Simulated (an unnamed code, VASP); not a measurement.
## One calculation of HgTe, two programs

Contents of INCAR:

```
  ALGO = Normal
  EDIFF = 1E-6
  ENCUT = 520
  GGA = PS
  ISIF = 2
  ISMEAR = 0
  LASPH = T
  LCHARG = T
  LELF = T
  LREAL = F
  LVHAR = T
  LWAVE = F
  NBANDS = 16
  NELM = 60
  PREC = Accurate
  SIGMA = 0.1
```

KPOINTS

```
k-points
0
Gamma
  10 10 10
```

POSCAR

```
HgTe
1.0
   -0.0015150450      3.3988584000      3.3505059000
    3.3863512200      0.0109921350      3.3379987200
    3.3973433550      3.3973433550      0.0000000000
Hg Te
1 1
Direct
   -0.0184643672     -0.0122444603      0.0153544137
    0.7684643672      0.7622444603      0.7346455863
```

Input for the unnamed code:

```yaml
crystal:
  lattice:
    - [-0.001515045, 3.3988584, 3.3505059]
    - [3.38635122, 0.010992135, 3.33799872]
    - [3.397343355, 3.397343355, 0.0]
  atoms:
    - { symbol: Hg, position: [-0.0184643672, -0.0122444603, 0.0153544137] }
    - { symbol: Te, position: [0.7684643672, 0.7622444603, 0.7346455863] }
basis:
  ecutwfc: 420
kpoints:
  mp_grid: { grid: [10, 10, 10] }
hamiltonian:
  xc: pbesol
scf:
  occupations: { method: gaussian, width: 0.1 }
output:
  forces: true
  stress: true
  eigenvalues: true
  populations: true
```

Alike in both runs: task single point; functional PBEsol; k mesh 10 × 10 × 10; occupations gaussian, width 0.1 eV; no spin polarisation.

|  | VASP | unnamed code |
| --- | --- | --- |
| version | VASP 6.6.1 | unnamed code |
| potentials or method | VASP PAW PBE potentials, release 64 (Hg, Te), cutoff 520 eV | scalar-relativistic, plane waves, PAW |
| valence electrons in the cell | 18 | 36 |

|  | VASP | unnamed code | unnamed code less VASP |
| --- | --- | --- | --- |
| gap on the k mesh at the Fermi level (eV) | none | none | - |
| pressure (GPa) | -3.0 | -3.1 | -0.07 |
| traceless stress, the component that is largest in VASP (GPa) | 0.59 | 0.55 | -0.045 |
| rms of the force components (eV/Å) | 0.225 | 0.217 | -0.0072 |

VASP's potentials were made for PBE, not for PBEsol. Atom by atom the forces differ by 0.007 eV/Å (rms over components). A gap of «none» marks a metal or a gap that the smearing closes. VASP's potentials hold 18 valence electrons a cell and the unnamed code's 36, so a difference there can come from the potentials and not from the codes.

Neither program's run includes spin-orbit coupling.

Cost of the runs:

|  | unnamed code | VASP |
| --- | --- | --- |
| wall time | 154 s | not given |
| run on | 1 thread | 1 core |
| processor | not recorded | Intel Xeon Platinum 8559C (Emerald Rapids) |
| launch command | `dft run input.yaml --threads 1 --pin off --max-ram 1331MiB --backend cpu --events-out ev --progress --plain --runs-dir out` | `mpirun -np 1 vasp_std > vasp.out` |

Each time is that of a single run on a host shared with other jobs, which can slow it. A run may also have computed things that aren't shown. The unnamed code was a development build. These times show the scale of the cost.
